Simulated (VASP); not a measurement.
Input of a VASP 6.6.1 run:

Contents of INCAR:

```
SYSTEM = Li
PREC = Accurate
ENCUT = 520
EDIFF = 1E-7
ISMEAR = 0
SIGMA = 0.15
LREAL = .False.
LASPH = .True.
NELM = 60
ALGO = Normal
ISIF = 2
LWAVE = .False.
LCHARG = .True.
GGA = PS
LELF = .True.
LVHAR = .True.
NBANDS = 8
```

File KPOINTS:

```
regular mesh
0
Gamma
  18 18 18
  0 0 0
```

Contents of POSCAR:

```
Li
1.0
    0.0000000000      2.2350300000      2.2020000000
    2.2350300000      0.0000000000      2.2020000000
    2.2350300000      2.2350300000      0.0000000000
Li
1
Direct
    0.0000000000      0.0000000000      0.0000000000
```

Potentials or basis: VASP PAW PBE potentials, release 64 (Li_sv).

The run is started by

```sh
$ cat potpaw_PBE.64/Li_sv/POTCAR > POTCAR
$ mpirun -np 1 vasp_std > vasp.out
```

**Question.** Estimate the band gap on the k mesh.

**Answer.** Zero (an odd number of electrons rules out a gap without spin polarisation).

Caveat: the cell differs from its parent crystal (strain +0.015 along x and y, +0.000 along z).

Run time: the PBEsol single point behind this needed 29 s of wall time on one MPI rank of Intel Xeon 8481C. The host was shared with other jobs.
